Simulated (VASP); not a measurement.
# InGeS (an interface model) in VASP: single point with PBE

Aim: the single point of InGeS (an interface model) with PBE.

All numbers are computed with VASP 6.6.1; they aren't measurements. Logs are shortened: lines on timing, memory, paths and dates and some standing lists are left out, and cuts for length are marked.

## Step 1: The cell of the first run

The cell holds layers of an interface, 6 atoms: a = 3.983 Å, b = 3.983 Å, c = 24.480 Å, α = 90.00°, β = 90.00°, γ = 120.00°.

## Step 2: Single point, PBE

INCAR

```
SYSTEM = InGeS
PREC = Accurate ; ENCUT = 410
EDIFF = 1E-6 ; ISMEAR = 0
SIGMA = 0.04 ; LREAL = .FALSE.
LASPH = .TRUE. ; NELM = 120
ALGO = Normal ; ISIF = 2
LWAVE = .FALSE. ; LCHARG = .FALSE.
LDIPOL = .TRUE. ; IDIPOL = 3
DIPOL = 0.5 0.5 0.502 ; GGA = PE
NBANDS = 42 ; GGA_COMPAT = .FALSE.
NELMDL = -8
```

KPOINTS

```
regular mesh
0
G
  12 12 1
  0 0 0
```

POSCAR

```
InGeS
1.0
    3.9830803642      0.0000000000      0.0000000000
   -1.9915401821      3.4494487807      0.0000000000
    0.0000000000      0.0000000000     24.4800000000
S In Ge
2 2 2
Direct
    0.6666666667      0.3333333333      0.3002469192
    0.6666666667      0.3333333333      0.5091982671
    0.3333333333      0.6666666667      0.3467423011
    0.3333333333      0.6666666667      0.4624317721
    0.3333333333      0.6666666667      0.6812856547
    0.6666666667      0.3333333333      0.7098990074
```

Potentials or basis: VASP PAW PBE potentials, release 64 (S, In_d, Ge_d).

Run with:

```sh
cat potpaw_PBE.64/S/POTCAR potpaw_PBE.64/In_d/POTCAR potpaw_PBE.64/Ge_d/POTCAR > POTCAR
mpirun -np 1 vasp_std > vasp.out
```

OUTCAR:

```text
SYSTEM = InGeS
   PREC = Accurate
   ENCUT = 410
   EDIFF = 1E-6
   ISMEAR = 0
   LREAL = .FALSE.
   LASPH = .TRUE.
   NELM = 120
   ISIF = 2
   GGA = PE
   NELMDL = -8

 ion  position               nearest neighbor table
   1  0.667  0.333  0.300-   3 2.57   3 2.57   3 2.57
   2  0.667  0.333  0.509-   4 2.57   4 2.57   4 2.57
   3  0.333  0.667  0.347-   1 2.57   1 2.57   1 2.57   4 2.83
   4  0.333  0.667  0.462-   2 2.57   2 2.57   2 2.57   3 2.83
   5  0.333  0.667  0.681-   6 2.40   6 2.40   6 2.40
   6  0.667  0.333  0.710-   5 2.40   5 2.40   5 2.40

  LATTYP: Found a hexagonal cell.
 ALAT       =     3.9830803642
 C/A-ratio  =     6.1459970077

  Lattice vectors:

 A1 = (   3.9830803642,   0.0000000000,   0.0000000000)
 A2 = (  -1.9915401821,   3.4494487807,   0.0000000000)
 A3 = (   0.0000000000,   0.0000000000,  24.4800000000)

Analysis of symmetry for initial positions (statically):
=====================================================================
 Subroutine PRICEL returns:
 Original cell was already a primitive cell.

 Routine SETGRP: Setting up the symmetry group for a
 hexagonal supercell.

 Subroutine GETGRP returns: Found  6 space group operations
 (whereof  6 operations were pure point group operations)
 out of a pool of 24 trial point group operations.

The static configuration has the point symmetry C_3v.

Analysis of symmetry for dynamics (positions and initial velocities):
=====================================================================
 Subroutine PRICEL returns:
 Original cell was already a primitive cell.

 Routine SETGRP: Setting up the symmetry group for a
 hexagonal supercell.

 Subroutine GETGRP returns: Found  6 space group operations
 (whereof  6 operations were pure point group operations)
 out of a pool of 24 trial point group operations.

The dynamic configuration has the point symmetry C_3v.

 Subroutine INISYM returns: Found  6 space group operations
 (whereof  6 operations are pure point group operations),
 and found     1 'primitive' translations

----------------------------------------------------------------------------------------

                                     Primitive cell

  volume of cell :     336.3413

  direct lattice vectors                    reciprocal lattice vectors
     3.983080364  0.000000000  0.000000000     0.251061969  0.144950696  0.000000000
    -1.991540182  3.449448781  0.000000000     0.000000000  0.289901391  0.000000000
     0.000000000  0.000000000 24.480000000     0.000000000  0.000000000  0.040849673

  length of vectors
     3.983080364  3.983080364 24.480000000     0.289901391  0.289901391  0.040849673

  position of ions in fractional coordinates (direct lattice)
     0.666666667  0.333333333  0.300246919
     0.666666667  0.333333333  0.509198267
     0.333333333  0.666666667  0.346742301
     0.333333333  0.666666667  0.462431772
     0.333333333  0.666666667  0.681285655
     0.666666667  0.333333333  0.709899007

  ion indices of the primitive-cell ions
   primitive index   ion index
                 1           1
                 2           2
                 3           3
                 4           4
                 5           5
                 6           6

----------------------------------------------------------------------------------------

 KPOINTS: regular mesh

Automatic generation of k-mesh.
 Grid dimensions read from file:
 generate k-points for:   12   12    1

 Generating k-lattice:

  Cartesian coordinates                     Fractional coordinates (reciprocal lattice)
     0.020921831  0.012079225  0.000000000     0.083333333  0.000000000  0.000000000
     0.000000000  0.024158449  0.000000000     0.000000000  0.083333333  0.000000000
     0.000000000  0.000000000  0.040849673     0.000000000  0.000000000  1.000000000

  Length of vectors
     0.024158449  0.024158449  0.040849673

  Shift w.r.t. Gamma in fractional coordinates (k-lattice)
     0.000000000  0.000000000  0.000000000

 Subroutine IBZKPT returns following result:
 ===========================================

 Found     19 irreducible k-points:

 Following reciprocal coordinates:
            Coordinates               Weight
  0.000000  0.000000  0.000000      1.000000
  0.083333  0.000000  0.000000      6.000000
  0.166667  0.000000  0.000000      6.000000
  0.250000  0.000000  0.000000      6.000000
  0.333333 -0.000000  0.000000      6.000000
  0.416667  0.000000  0.000000      6.000000
[... 11 lines left out ...]
  0.333333  0.250000  0.000000     12.000000
  0.333333  0.333333  0.000000      2.000000
   k-points           NKPTS =     19   k-points in BZ     NKDIM =     19   number of bands    NBANDS=     42
   number of dos      NEDOS =    301   number of ions     NIONS =      6
   total plane-waves  NPLWV = 127008
   dimension x,y,z NGX =    28 NGY =   28 NGZ =  162
   dimension x,y,z NGXF=    56 NGYF=   56 NGZF=  324
   ions per type =               2   2   2
   NGX,Y,Z   is equivalent  to a cutoff of  11.69, 11.69, 11.00 a.u.
   NGXF,Y,Z  is equivalent  to a cutoff of  23.37, 23.37, 22.00 a.u.
 SYSTEM =  InGeS
   PREC   = accura    normal or accurate (medium, high low for compatibility)
   ISTART =      0    job   : 0-new  1-cont  2-samecut
   ICHARG =      2    charge: 1-file 2-atom 10-const
   ISPIN  =      1    spin polarized calculation?
   LNONCOLLINEAR =      F non collinear calculations
   LSORBIT =      F    spin-orbit coupling
   LASPH  =      T    aspherical Exc in radial PAW
   ENCUT  =  410.0 eV  30.13 Ry    5.49 a.u.   6.58  6.58 40.42*2*pi/ulx,y,z
   NELM   =    120;   NELMIN=  2; NELMDL= -8     # of ELM steps
   EDIFF  = 0.1E-05   stopping-criterion for ELM
   LREAL  =      F    real-space projection
   EDIFFG = 0.1E-04   stopping-criterion for IOM
   NSW    =      0    number of steps for IOM
   IBRION =     -1    ionic relax: 0-MD 1-quasi-New 2-CG
   NFREE  =      0    steps in history (QN), initial steepest desc. (CG)
   ISIF   =      2    stress and relaxation
   ISYM   =      2    0-nonsym 1-usesym 2-fastsym
   POTIM  = 0.5000    time-step for ionic-motion
   TEBEG  =    0.0;   TEEND  =   0.0 temperature during run
   PSTRESS=    0.0 pullay stress
   NELECT =      66.0000    total number of electrons
   NUPDOWN=      -1.0000    fix difference up-down
   EMIN   =  10.00;   EMAX   =-10.00  energy-range for DOS
   EFERMI =   0.00;   METHOD = LEGACY
   ISMEAR =     0;   SIGMA  =   0.04  broadening in eV -4-tet -1-fermi 0-gaus
   EFERMI_NEDOS =   21; number of points for ismear=-14 and -15
   IALGO  =     38    algorithm
   IMIX   =      4    mixing-type and parameters
     AMIX     =   0.40;   BMIX     =  1.00
     AMIX_MAG =   1.60;   BMIX_MAG =  1.00
  volume/ion in A,a.u.               =      56.06       378.29
  Fermi-wavevector in a.u.,A,eV,Ry     =   0.951326  1.797746 12.313563  0.905021
  Thomas-Fermi vector in A             =   2.079786
   LORBIT       =      0    0 simple, 1 ext, 2 COOP (PROOUT), +10 PAW based schemes
   GGA     = PE    functional components
   LHFCALC =     F    Hartree Fock is set to
   AEXX    =    0.0000 exact exchange contribution
   IVDW    =     0    specifies the selected vdW correction
   LEPSILON=     F    determine dielectric tensor
   LRPA    =     F    only Hartree local field effects (RPA)
 non-spin polarized calculation
 Gauss-broadening in eV      SIGMA  =   0.04
  energy-cutoff  :      410.00
  volume of cell :      336.34
 maximum number of plane-waves:      6411
 NGX is ok and might be reduce to    28
   NGX = 13   NGY = 13   NGZ = 81

 dipolmoment           0.000000      0.000000      0.000180 electrons x Angstroem

 number of electron      66.0000004 magnetization

 dipolmoment           0.000000      0.000000     -0.027405 electrons x Angstroem

 Free energy of the ion-electron system (eV)
  ---------------------------------------------------
  ext. energy  EPLUGINS =         0.00000000
  ---------------------------------------------------
  free energy    TOTEN  =       -23.53958491 eV

  energy without entropy =      -23.53899096  energy(sigma->0) =      -23.53928793

 E-fermi :  -0.2180     XC(G=0):  -4.9111

 val. band max:       -0.2527337246   @ k =   0.0000   0.0000   0.0000
 cond. band min:      -0.2055549059   @ k =   0.3333   0.3333   0.0000
 fundamental gap:      0.0471788186
 Fermi energy:        -0.2180157706

 k-point     1 :       0.0000    0.0000    0.0000
  band No.  band energies     occupation
      1     -24.6784      2.00000
      2     -24.6784      2.00000
      3     -24.6218      2.00000
      4     -24.6218      2.00000
      5     -24.6142      2.00000
      6     -24.5506      2.00000
[... 34 lines left out ...]
     41       3.8199      0.00000
     42       4.1474      0.00000

 k-point     2 :       0.0833    0.0000    0.0000
  band No.  band energies     occupation
      1     -24.6822      2.00000
      2     -24.6811      2.00000
      3     -24.6288      2.00000
      4     -24.6176      2.00000
      5     -24.6047      2.00000
      6     -24.5459      2.00000
[... 34 lines left out ...]
     41       4.1200      0.00000
     42       4.1927      0.00000

 k-point     3 :       0.1667    0.0000    0.0000
  band No.  band energies     occupation
      1     -24.6895      2.00000
      2     -24.6867      2.00000
      3     -24.6382      2.00000
      4     -24.6077      2.00000
      5     -24.5919      2.00000
      6     -24.5326      2.00000
[... 672 lines left out ...]
      4     -24.5766      2.00000
      5     -24.5291      2.00000
      6     -24.5051      2.00000
[... 34 lines left out ...]
     41       4.9245      0.00000
     42       5.2506      0.00000

 k-point    19 :       0.3333    0.3333    0.0000
  band No.  band energies     occupation
      1     -24.7208      2.00000
      2     -24.6805      2.00000
      3     -24.6804      2.00000
      4     -24.5736      2.00000
      5     -24.5104      2.00000
      6     -24.5086      2.00000
[... 34 lines left out ...]
     41       5.5314      0.00000
     42       6.1364      0.00000

------------------------ aborting loop because EDIFF is reached ----------------------------------------

 vacuum level on the upper side and lower side of the slab       (xc-potential included)        -0.234         0.006

  FORCE on cell =-STRESS in cart. coord.  units (eV):
  Direction    XX          YY          ZZ          XY          YZ          ZX
  --------------------------------------------------------------------------------------
  -------------------------------------------------------------------------------------
  Total       -0.1334096     -0.1334096     -0.1340859      0.0000000      0.0000000      0.0000000
  in kB       -0.6355028     -0.6355028     -0.6387243      0.0000000      0.0000000      0.0000000
  external PRESSURE =      -0.6365767 kB  Pullay stress =       0.0000000 kB

 VOLUME and BASIS-vectors are now :
 -----------------------------------------------------------------------------
  energy-cutoff  :      410.00
  volume of cell :      336.34
      direct lattice vectors                 reciprocal lattice vectors
     3.983080364  0.000000000  0.000000000     0.251061969  0.144950696  0.000000000
    -1.991540182  3.449448781  0.000000000     0.000000000  0.289901391  0.000000000
     0.000000000  0.000000000 24.480000000     0.000000000  0.000000000  0.040849673

 POSITION                                       TOTAL-FORCE (eV/Angst)
 -----------------------------------------------------------------------------------
      1.99154      1.14982      7.35004        -0.000000      0.000000     -0.007159
      1.99154      1.14982     12.46517        -0.000000      0.000000      0.004998
     -0.00000      2.29963      8.48825        -0.000000      0.000000      0.008117
     -0.00000      2.29963     11.32033        -0.000000     -0.000000     -0.007912
     -0.00000      2.29963     16.67787         0.000000      0.000000      0.003521
      1.99154      1.14982     17.37833         0.000000      0.000000     -0.001565
 -----------------------------------------------------------------------------------
    total drift:                               -0.000000      0.000001      0.000907

  FREE ENERGIE OF THE ION-ELECTRON SYSTEM (eV)
  ---------------------------------------------------
  free  energy   TOTEN  =       -23.5395849094 eV

  energy  without entropy=      -23.5389909570  energy(sigma->0) =      -23.53928793

 vacuum level on the upper side and lower side of the slab         4.245         4.553
```

Run time: 12 min. Hardware: 1 thread of Intel Xeon 8259CL, shared host; peak memory 0.46 GiB.

Results:

- Free energy: -23.5396 eV
- Largest force: 0.008 eV/Å
- Band gap on the k mesh: zero (bands 33 and 34 overlap by 0.05 eV)

Forces on the atoms (eV/Å):
```
S    0.000  0.000 -0.007
S    0.000  0.000  0.005
In   0.000  0.000  0.008
In   0.000  0.000 -0.008
Ge   0.000  0.000  0.004
Ge   0.000  0.000 -0.002
```

Caveat: spin-orbit coupling is left out, which moves the levels of the heavy elements.

The gap in the log of VASP goes by the Fermi energy; the results here count the filled bands.